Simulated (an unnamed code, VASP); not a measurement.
## One calculation of Cu, two programs

```
CELL_PARAMETERS angstrom
0.00000 1.75882 1.75882
1.75882 0.00000 1.75882
1.75882 1.75882 0.00000
ATOMIC_POSITIONS crystal
Cu 0.00000 0.00000 0.00000
```

Alike in both runs: task single point; functional LDA; k mesh 15 × 15 × 15; occupations fermi-dirac, width 0.1 eV; non-collinear spin, spin-orbit coupling.

```csv
,VASP,unnamed code
version,VASP 6.6.1,unnamed code
potentials or method,"VASP PAW LDA potentials, release 64 (Cu), cutoff 520 eV","plane waves (420 eV) with PAW, fully relativistic with spin-orbit coupling"
valence electrons in the cell,11,19
```

```tsv
	VASP	unnamed code	unnamed code less VASP
net moment per atom (μB)	0.00	0.00	0.000
```

LDA's correlation is that of Perdew and Zunger in VASP and of Perdew and Wang (1992) in the unnamed code. VASP's potentials hold 11 valence electrons a cell and the unnamed code's 19, so a difference there can come from the potentials and not from the codes.
